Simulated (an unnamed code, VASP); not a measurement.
Two plane-wave programs on InSe

File POSCAR:

```
InSe
1.0
   -1.9999996503     -3.4641010095      0.0000000000
    1.9999996503     -3.4641010095      0.0000000000
    0.0000000000      0.0000000000     25.7000100000
In Se
6 6
Direct
    0.0000000000      0.0000000000      0.7545676158
    0.3333333333      0.3333333333      0.1073561945
    0.6666666667      0.6666666667      0.4309619052
    1.0000000000      1.0000000000      0.8634932980
    0.3333333333      0.3333333333      0.2162818767
    0.6666666667      0.6666666667      0.5398875874
    1.0000000000      1.0000000000      0.3812884286
    0.3333333333      0.3333333333      0.7048941392
    0.6666666667      0.6666666667      0.0576827179
    1.0000000000      1.0000000000      0.5895287034
    0.3333333333      0.3333333333      0.9131344141
    0.6666666667      0.6666666667      0.2659229927
```

File INCAR.step1:

```
SYSTEM = InSe
PREC     = Accurate       ! precision mode
ENCUT    = 520            ! plane-wave cutoff, eV
ISMEAR   = 0              ! smearing method
SIGMA    = 0.05           ! smearing width, eV
LREAL    = .FALSE.        ! projectors in reciprocal space
LASPH    = .TRUE.         ! aspherical terms in the spheres
NELM     = 80             ! most SCF steps
NBANDS   = 69             ! bands
GGA      = PE             ! functional
ALGO     = Normal         ! electronic algorithm
EDIFF    = 1E-4           ! SCF threshold, eV
LWAVE    = .TRUE.         ! write WAVECAR
LCHARG   = .FALSE.        ! write CHGCAR
```

File INCAR.step2:

```
SYSTEM = InSe
PREC     = Accurate       ! precision mode
ENCUT    = 520            ! plane-wave cutoff, eV
EDIFF    = 1E-7           ! SCF threshold, eV
ISMEAR   = 0              ! smearing method
SIGMA    = 0.05           ! smearing width, eV
LREAL    = .FALSE.        ! projectors in reciprocal space
LASPH    = .TRUE.         ! aspherical terms in the spheres
NELM     = 80             ! most SCF steps
ALGO     = Normal         ! electronic algorithm
ISIF     = 2              ! what is computed and relaxed
LWAVE    = .FALSE.        ! write WAVECAR
LCHARG   = .FALSE.        ! write CHGCAR
METAGGA  = R2SCAN         ! meta-GGA
LMIXTAU  = .TRUE.       
NBANDS   = 69             ! bands
ISTART   = 1
```

File KPOINTS:

```
Automatic mesh
0
G
  8 8 2
  0 0 0
```

Input for the unnamed code:

```yaml
crystal:
  lattice:
    - [-1.9999996503, -3.4641010095, 0.0]
    - [1.9999996503, -3.4641010095, 0.0]
    - [0.0, 0.0, 25.70001]
  atoms:
    - { symbol: In, position: [0.0, 0.0, 0.7545676158] }
    - { symbol: In, position: [0.3333333333, 0.3333333333, 0.1073561945] }
    - { symbol: In, position: [0.6666666667, 0.6666666667, 0.4309619052] }
    - { symbol: In, position: [1.0, 1.0, 0.863493298] }
    - { symbol: In, position: [0.3333333333, 0.3333333333, 0.2162818767] }
    - { symbol: In, position: [0.6666666667, 0.6666666667, 0.5398875874] }
    - { symbol: Se, position: [1.0, 1.0, 0.3812884286] }
    - { symbol: Se, position: [0.3333333333, 0.3333333333, 0.7048941392] }
    - { symbol: Se, position: [0.6666666667, 0.6666666667, 0.0576827179] }
    - { symbol: Se, position: [1.0, 1.0, 0.5895287034] }
    - { symbol: Se, position: [0.3333333333, 0.3333333333, 0.9131344141] }
    - { symbol: Se, position: [0.6666666667, 0.6666666667, 0.2659229927] }
basis:
  ecutwfc: 500
kpoints:
  mp_grid: { grid: [8, 8, 2] }
hamiltonian:
  xc: r2scan
scf:
  occupations: { method: gaussian, width: 0.05 }
output:
  forces: true
  stress: true
  eigenvalues: true
```

Alike in both runs: task single point; functional r2SCAN; k mesh 8 × 8 × 2; occupations gaussian, width 0.05 eV; no spin polarisation.

|  | VASP | unnamed code |
| --- | --- | --- |
| version | VASP 6.6.1 | unnamed code |
| potentials or method | VASP PAW PBE potentials, release 64 (In_d, Se) | scalar-relativistic, plane waves, PAW |
| plane-wave cutoff (eV) | 520 | 500 |
| valence electrons in the cell | 114 | 174 |

```csv
,VASP,unnamed code,unnamed code less VASP
gap on the k mesh at the Fermi level (eV),0.99,0.99,+0.008
least direct gap on the mesh (eV),0.99,0.99,+0.008
pressure (GPa),1.1,1.0,-0.03
"traceless stress, the component that is largest in VASP (GPa)",-0.48,-0.49,-0.006
rms of the force components (eV/Å),0.046,0.045,-0.0017
```

VASP's potentials were made for PBE, not for r2SCAN. Atom by atom the forces differ by 0.007 eV/Å (rms over components). VASP's potentials hold 114 valence electrons a cell and the unnamed code's 174, so a difference there can come from the potentials and not from the codes.

Time and hardware:

- unnamed code: 131 s of wall time on 2 threads of an Intel Xeon at 2.5 GHz (Skylake/Cascade Lake), started by `dft run input.yaml --threads 2 --pin off --max-ram 5120MiB --backend cpu --events-out ev --progress --plain --runs-dir out`.

Each run was timed once on a shared host, so it is rough. A time includes anything else that the run computed. The unnamed code was a development build.
